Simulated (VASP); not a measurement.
Write the native input for VASP 6.6.1 that does the following.

```
Task                   : relaxation of cell and atoms
Functional             : PBE
Potentials or basis    : VASP PAW PBE potentials, release 64 (Ti_sv, B)
Cutoff                 : 500 eV
k mesh                 : 10 × 10 × 9
Occupations            : fermi-dirac, width 0.1 eV
Spin                   : no spin polarisation
Dipole correction      : no
Further INCAR settings : ALGO = Normal; EDIFF = 1e-07; IBRION = 2; EDIFFG = -0.05; NSW = 80; ISIF = 3
```

The structure of TiB2 lies in POSCAR:

```
TiB2
1.0
    3.0292000000      0.0000000000      0.0000000000
   -1.5146000000      2.6233641500      0.0000000000
    0.0000000000      0.0000000000      3.2284000000
Ti B
1 2
Direct
    0.0000000000      0.0000000000      0.0000000000
    0.3333333300      0.6666666700      0.5000000000
    0.6666666700      0.3333333300      0.5000000000
```

The input as run:

INCAR

```
  PREC = Accurate
  ENCUT = 500
  EDIFF = 1E-7
  ISMEAR = -1
  SIGMA = 0.1
  LREAL = F
  LASPH = T
  NELM = 120
  ALGO = Normal
  ISIF = 3
  LWAVE = F
  LCHARG = F
  GGA = PE
  IBRION = 2
  NSW = 80
  EDIFFG = -0.05
  GGA_COMPAT = F
  NELMIN = 4
```

KPOINTS

```
regular mesh
0
Gamma
  10 10 9
```

Potentials or basis: VASP PAW PBE potentials, release 64 (Ti_sv, B).

Run with:

```sh
$ cat potpaw_PBE.64/Ti_sv/POTCAR potpaw_PBE.64/B/POTCAR > POTCAR
$ mpirun -np 1 vasp_std > vasp.out
```

Results of the run:

The pressure after relaxing is 0.5 GPa. The band gap on the k mesh is zero (bands 9 and 10 overlap by 0.35 eV).

Wall time 29 s on 1 thread of Intel(R) Xeon(R) Processor (Emerald Rapids), on a shared host, peak memory 0.15 GiB.
